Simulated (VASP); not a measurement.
# Sc3B2N (P3m1) in VASP: single point with PBE

Aim: the single point of Sc3B2N with PBE.

All numbers are computed with VASP 6.6.1; they aren't measurements. Logs are shortened: lines on timing, memory, paths and dates and some standing lists are left out, and cuts for length are marked.

### 1 The cell of the first run

The structure is trigonal, space group P3m1 (No. 156). The conventional cell has a = 6.867 Å, b = 6.867 Å, c = 4.233 Å, α = 90.00°, β = 90.00°, γ = 120.00°. Within 3.2 Å of Sc (site symmetry m) lie 1 N at 2.22 Å and 3 B at 2.27 to 3.10 Å and 2 Sc at 3.17 Å. Within 1.9 Å of B (site symmetry 3m) lie 1 N at 1.40 Å and 1 B at 1.48 Å. B (site symmetry 3m) has 1 N at 1.36 Å and 1 B at 1.48 Å within 1.8 Å. N (site symmetry 3m) has 2 B at 1.36 to 1.40 Å within 1.8 Å.

The cell was generated, and may not be a known phase.

### 2 Single point, PBE

The input, INCAR:

```
ALGO = Normal
EDIFF = 1E-6
ENCUT = 600
GGA = PE
GGA_COMPAT = F
ISIF = 2
ISMEAR = 0
LASPH = T
LCHARG = F
LREAL = F
LWAVE = F
NBANDS = 31
NELM = 120
PREC = Accurate
SIGMA = 0.15
```

The input, KPOINTS:

```
k-points
0
Gamma
  3 3 3
```

The input, POSCAR:

```
Sc3B2N
1.0
    6.8670053817     -0.0000000040      0.0000000000
   -3.4335026874      5.9470011104      0.0000000000
    0.0000000000      0.0000000000      4.2329242077
Sc B N
3 2 1
Direct
    0.8205929312      0.1794070688      0.0146762221
    0.8205929312      0.6411858623      0.0146762221
    0.3588141377      0.1794070688      0.0146762221
    0.0000000000      0.0000000000      0.8332984467
    0.0000000000      0.0000000000      0.4840102388
    0.0000000000      0.0000000000      0.1631716484
```

Potentials or basis: VASP PAW PBE potentials, release 64 (Sc_sv, B, N).

Started as:

```bash
$ cat potpaw_PBE.64/Sc_sv/POTCAR potpaw_PBE.64/B/POTCAR potpaw_PBE.64/N/POTCAR > POTCAR
$ mpirun -np 1 vasp_std > vasp.out
```

OUTCAR:

```text
EDIFF = 1E-6
   ENCUT = 600
   GGA = PE
   ISIF = 2
   ISMEAR = 0
   LASPH = T
   LREAL = F
   NELM = 120
   PREC = Accurate

 ion  position               nearest neighbor table
   1  0.821  0.179  0.015-   6 2.22   4 2.27   2 3.17   3 3.17
   2  0.821  0.641  0.015-   6 2.22   4 2.27   3 3.17   1 3.17
   3  0.359  0.179  0.015-   6 2.22   4 2.27   2 3.17   1 3.17
   4  0.000  0.000  0.833-   6 1.40   5 1.48   1 2.27   2 2.27   3 2.27
   5  0.000  0.000  0.484-   6 1.36   4 1.48
   6  0.000  0.000  0.163-   5 1.36   4 1.40   1 2.22   2 2.22   3 2.22

  LATTYP: Found a hexagonal cell.
 ALAT       =     6.8670053817
 C/A-ratio  =     0.6164148668

  Lattice vectors:

 A1 = (   6.8670053817,  -0.0000000040,   0.0000000000)
 A2 = (  -3.4335026874,   5.9470011104,   0.0000000000)
 A3 = (   0.0000000000,   0.0000000000,   4.2329242077)

Analysis of symmetry for initial positions (statically):
=====================================================================
 Subroutine PRICEL returns:
 Original cell was already a primitive cell.

 Routine SETGRP: Setting up the symmetry group for a
 hexagonal supercell.

 Subroutine GETGRP returns: Found  6 space group operations
 (whereof  6 operations were pure point group operations)
 out of a pool of 24 trial point group operations.

The static configuration has the point symmetry C_3v.

Analysis of symmetry for dynamics (positions and initial velocities):
=====================================================================
 Subroutine PRICEL returns:
 Original cell was already a primitive cell.

 Routine SETGRP: Setting up the symmetry group for a
 hexagonal supercell.

 Subroutine GETGRP returns: Found  6 space group operations
 (whereof  6 operations were pure point group operations)
 out of a pool of 24 trial point group operations.

The dynamic configuration has the point symmetry C_3v.

 Subroutine INISYM returns: Found  6 space group operations
 (whereof  6 operations are pure point group operations),
 and found     1 'primitive' translations

----------------------------------------------------------------------------------------

                                     Primitive cell

  volume of cell :     172.8645

  direct lattice vectors                    reciprocal lattice vectors
     6.867005382 -0.000000004  0.000000000     0.145623885  0.084075989  0.000000000
    -3.433502687  5.947001110  0.000000000     0.000000000  0.168151978  0.000000000
     0.000000000  0.000000000  4.232924208     0.000000000  0.000000000  0.236243304

  length of vectors
     6.867005382  6.867005382  4.232924208     0.168151978  0.168151978  0.236243304

  position of ions in fractional coordinates (direct lattice)
     0.820592931  0.179407069  0.014676222
     0.820592931  0.641185862  0.014676222
     0.358814138  0.179407069  0.014676222
     0.000000000  0.000000000  0.833298447
     0.000000000  0.000000000  0.484010239
     0.000000000  0.000000000  0.163171648

  ion indices of the primitive-cell ions
   primitive index   ion index
                 1           1
                 2           2
                 3           3
                 4           4
                 5           5
                 6           6

----------------------------------------------------------------------------------------

 KPOINTS: k-points

Automatic generation of k-mesh.
 Grid dimensions read from file:
 generate k-points for:    3    3    3

 Generating k-lattice:

  Cartesian coordinates                     Fractional coordinates (reciprocal lattice)
     0.048541295  0.028025330  0.000000000     0.333333333  0.000000000  0.000000000
     0.000000000  0.056050659  0.000000000     0.000000000  0.333333333  0.000000000
     0.000000000  0.000000000  0.078747768     0.000000000  0.000000000  0.333333333

  Length of vectors
     0.056050659  0.056050659  0.078747768

  Shift w.r.t. Gamma in fractional coordinates (k-lattice)
     0.000000000  0.000000000  0.000000000

 Subroutine IBZKPT returns following result:
 ===========================================

 Found      7 irreducible k-points:

 Following reciprocal coordinates:
            Coordinates               Weight
  0.000000  0.000000  0.000000      1.000000
  0.333333 -0.000000  0.000000      6.000000
  0.333333  0.333333  0.000000      2.000000
  0.000000  0.000000  0.333333      2.000000
  0.333333 -0.000000  0.333333      6.000000
  0.000000  0.333333  0.333333      6.000000
  0.333333  0.333333  0.333333      4.000000
   k-points           NKPTS =      7   k-points in BZ     NKDIM =      7   number of bands    NBANDS=     31
   number of dos      NEDOS =    301   number of ions     NIONS =      6
   total plane-waves  NPLWV = 112896
   dimension x,y,z NGX =    56 NGY =   56 NGZ =   36
   dimension x,y,z NGXF=   112 NGYF=  112 NGZF=   72
   ions per type =               3   2   1
   NGX,Y,Z   is equivalent  to a cutoff of  13.56, 13.56, 14.14 a.u.
   NGXF,Y,Z  is equivalent  to a cutoff of  27.11, 27.11, 28.28 a.u.
 SYSTEM =  unknown system
   PREC   = accura    normal or accurate (medium, high low for compatibility)
   ISTART =      0    job   : 0-new  1-cont  2-samecut
   ICHARG =      2    charge: 1-file 2-atom 10-const
   ISPIN  =      1    spin polarized calculation?
   LNONCOLLINEAR =      F non collinear calculations
   LSORBIT =      F    spin-orbit coupling
   LASPH  =      T    aspherical Exc in radial PAW
   ENCUT  =  600.0 eV  44.10 Ry    6.64 a.u.  13.72 13.72  8.45*2*pi/ulx,y,z
   NELM   =    120;   NELMIN=  2; NELMDL= -5     # of ELM steps
   EDIFF  = 0.1E-05   stopping-criterion for ELM
   LREAL  =      F    real-space projection
   EDIFFG = 0.1E-04   stopping-criterion for IOM
   NSW    =      0    number of steps for IOM
   IBRION =     -1    ionic relax: 0-MD 1-quasi-New 2-CG
   NFREE  =      0    steps in history (QN), initial steepest desc. (CG)
   ISIF   =      2    stress and relaxation
   ISYM   =      2    0-nonsym 1-usesym 2-fastsym
   POTIM  = 0.5000    time-step for ionic-motion
   TEBEG  =    0.0;   TEEND  =   0.0 temperature during run
   PSTRESS=    0.0 pullay stress
   NELECT =      44.0000    total number of electrons
   NUPDOWN=      -1.0000    fix difference up-down
   EMIN   =  10.00;   EMAX   =-10.00  energy-range for DOS
   EFERMI =   0.00;   METHOD = LEGACY
   ISMEAR =     0;   SIGMA  =   0.15  broadening in eV -4-tet -1-fermi 0-gaus
   EFERMI_NEDOS =   21; number of points for ismear=-14 and -15
   IALGO  =     38    algorithm
   IMIX   =      4    mixing-type and parameters
     AMIX     =   0.40;   BMIX     =  1.00
     AMIX_MAG =   1.60;   BMIX_MAG =  1.00
  volume/ion in A,a.u.               =      28.81       194.42
  Fermi-wavevector in a.u.,A,eV,Ry     =   1.037506  1.960601 14.645552  1.076418
  Thomas-Fermi vector in A             =   2.171946
   LORBIT       =      0    0 simple, 1 ext, 2 COOP (PROOUT), +10 PAW based schemes
   GGA     = PE    functional components
   LHFCALC =     F    Hartree Fock is set to
   AEXX    =    0.0000 exact exchange contribution
   IVDW    =     0    specifies the selected vdW correction
   LEPSILON=     F    determine dielectric tensor
   LRPA    =     F    only Hartree local field effects (RPA)
 non-spin polarized calculation
 Gauss-broadening in eV      SIGMA  =   0.15
  energy-cutoff  :      600.00
  volume of cell :      172.86
 maximum number of plane-waves:      5819
 NGX is ok and might be reduce to    56

 number of electron      44.0000004 magnetization

 Free energy of the ion-electron system (eV)
  ---------------------------------------------------
  ext. energy  EPLUGINS =         0.00000000
  ---------------------------------------------------
  free energy    TOTEN  =       -37.39735932 eV

  energy without entropy =      -37.26485361  energy(sigma->0) =      -37.33110647

 E-fermi :   1.1734     XC(G=0):  -7.4850

 val. band max:        1.1436842184   @ k =   0.3333   0.3333   0.3333
 cond. band min:       1.1734628896   @ k =   0.0000   0.3333   0.3333
 fundamental gap:      0.0297786713
 Fermi energy:         1.1733896654

 k-point     1 :       0.0000    0.0000    0.0000
  band No.  band energies     occupation
      1     -49.1816      2.00000
      2     -49.1571      2.00000
      3     -49.1571      2.00000
      4     -28.0153      2.00000
      5     -28.0153      2.00000
      6     -27.9290      2.00000
[... 23 lines left out ...]
     30       2.7078      0.00000
     31       2.7078      0.00000

 k-point     2 :       0.3333   -0.0000    0.0000
  band No.  band energies     occupation
      1     -49.1788      2.00000
      2     -49.1599      2.00000
      3     -49.1571      2.00000
      4     -28.0137      2.00000
      5     -28.0028      2.00000
      6     -27.9388      2.00000
[... 23 lines left out ...]
     30       2.5086      0.00000
     31       2.8131      0.00000

 k-point     3 :       0.3333    0.3333    0.0000
  band No.  band energies     occupation
      1     -49.1770      2.00000
      2     -49.1618      2.00000
      3     -49.1571      2.00000
      4     -28.0092      2.00000
      5     -27.9986      2.00000
      6     -27.9455      2.00000
[... 23 lines left out ...]
     30       2.4835      0.00000
     31       2.7330      0.00000

 k-point     4 :       0.0000    0.0000    0.3333
  band No.  band energies     occupation
      1     -49.1812      2.00000
      2     -49.1567      2.00000
      3     -49.1567      2.00000
      4     -28.0145      2.00000
      5     -28.0145      2.00000
      6     -27.9285      2.00000
[... 23 lines left out ...]
     30       2.8748      0.00000
     31       3.2486      0.00000

 k-point     5 :       0.3333   -0.0000    0.3333
  band No.  band energies     occupation
      1     -49.1784      2.00000
      2     -49.1596      2.00000
      3     -49.1567      2.00000
      4     -28.0130      2.00000
      5     -28.0021      2.00000
      6     -27.9382      2.00000
[... 23 lines left out ...]
     30       2.6814      0.00000
     31       2.9035      0.00000

 k-point     6 :       0.0000    0.3333    0.3333
  band No.  band energies     occupation
      1     -49.1784      2.00000
      2     -49.1596      2.00000
      3     -49.1567      2.00000
      4     -28.0130      2.00000
      5     -28.0021      2.00000
      6     -27.9382      2.00000
[... 23 lines left out ...]
     30       2.7210      0.00000
     31       2.8578      0.00000

 k-point     7 :       0.3333    0.3333    0.3333
  band No.  band energies     occupation
      1     -49.1766      2.00000
      2     -49.1614      2.00000
      3     -49.1567      2.00000
      4     -28.0084      2.00000
      5     -27.9980      2.00000
      6     -27.9449      2.00000
[... 23 lines left out ...]
     30       2.6244      0.00000
     31       2.7648      0.00000

------------------------ aborting loop because EDIFF is reached ----------------------------------------

  FORCE on cell =-STRESS in cart. coord.  units (eV):
  Direction    XX          YY          ZZ          XY          YZ          ZX
  --------------------------------------------------------------------------------------
  -------------------------------------------------------------------------------------
  Total        0.2474437      0.2474437     -0.1763252     -0.0000000      0.0000000     -0.0000000
  in kB        2.2934064      2.2934064     -1.6342523     -0.0000000      0.0000000     -0.0000000
  external PRESSURE =       0.9841869 kB  Pullay stress =       0.0000000 kB

 VOLUME and BASIS-vectors are now :
 -----------------------------------------------------------------------------
  energy-cutoff  :      600.00
  volume of cell :      172.86
      direct lattice vectors                 reciprocal lattice vectors
     6.867005382 -0.000000004  0.000000000     0.145623885  0.084075989  0.000000000
    -3.433502687  5.947001110  0.000000000     0.000000000  0.168151978  0.000000000
     0.000000000  0.000000000  4.232924208     0.000000000  0.000000000  0.236243304

 POSITION                                       TOTAL-FORCE (eV/Angst)
 -----------------------------------------------------------------------------------
      5.01902      1.06693      0.06212        -0.042652      0.024625     -0.000912
      3.43350      3.81313      0.06212        -0.000000     -0.049251     -0.000912
      1.84798      1.06693      0.06212         0.042652      0.024625     -0.000912
      0.00000      0.00000      3.52729         0.000000      0.000000     -0.065665
      0.00000      0.00000      2.04878         0.000000      0.000000      0.005738
      0.00000      0.00000      0.69069        -0.000000      0.000000      0.062664
 -----------------------------------------------------------------------------------
    total drift:                               -0.000001      0.000001     -0.000062

  FREE ENERGIE OF THE ION-ELECTRON SYSTEM (eV)
  ---------------------------------------------------
  free  energy   TOTEN  =       -37.3973593225 eV

  energy  without entropy=      -37.2648536144  energy(sigma->0) =      -37.33110647
```

It took 90 s on 1 thread of Intel Xeon 8481C, shared host; peak memory 0.34 GiB.

Results:

| Quantity | Value |
| --- | --- |
| Free energy | -37.3974 eV |
| Pressure | 0.1 GPa |
| Largest force | 0.066 eV/Å |
| Band gap on the k mesh | zero (bands 22 and 23 overlap by 0.38 eV) |

Forces on the atoms (eV/Å):
```
Sc  -0.043  0.025 -0.001
Sc   0.000 -0.049 -0.001
Sc   0.043  0.025 -0.001
B    0.000  0.000 -0.066
B    0.000  0.000  0.006
N    0.000  0.000  0.063
```

Stress tensor (GPa, compression positive):
```
 0.23  0.00  0.00
 0.00  0.23  0.00
 0.00  0.00 -0.16
```

Caveat: the k points lie up to 0.49 Å⁻¹ apart.

The gap in the log of VASP goes by the Fermi energy; the results here count the filled bands.